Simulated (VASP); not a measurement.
The system is TiSe2.

```
Se Ti
1.0
     3.53600    0.00000    0.00000
    -1.76800    3.06227    0.00000
     0.00000    0.00000    6.00400
Se Ti
2 1
Direct
  0.66667 0.33333 0.74480
  0.33333 0.66667 0.25520
  0.00000 0.00000 0.00000
```

Base run:

* Program: VASP 6.6.1
* Functional: PBE
* Dispersion: D2
* Potentials or basis: VASP PAW PBE potentials, release 64 (Se, Ti_sv)
* Cutoff: 520 eV
* k mesh: 6 × 6 × 3
* Occupations: gaussian, width 0.02 eV
* Spin: no spin polarisation

Its results: band gap on the k mesh zero (bands 12 and 13 overlap by 0.50 eV); pressure 0.4 GPa; largest force 0.096 eV/Å.

Task: The run is repeated on the same cell with these changes: dispersion from D2 to TS. What comes out?

Result: Band gap on the k mesh zero (bands 12 and 13 overlap by 0.50 eV); pressure -0.4 GPa; largest force 0.185 eV/Å.

Timing: of two timed runs behind this (inputs of 3 atoms), the shorter needed 16 s of wall time and the longer 20 s, on one MPI rank of AMD EPYC 9R45 (Zen 5). Among them: PBE+D2 single point, 16 s. The hosts were shared with other jobs, which can slow a run.
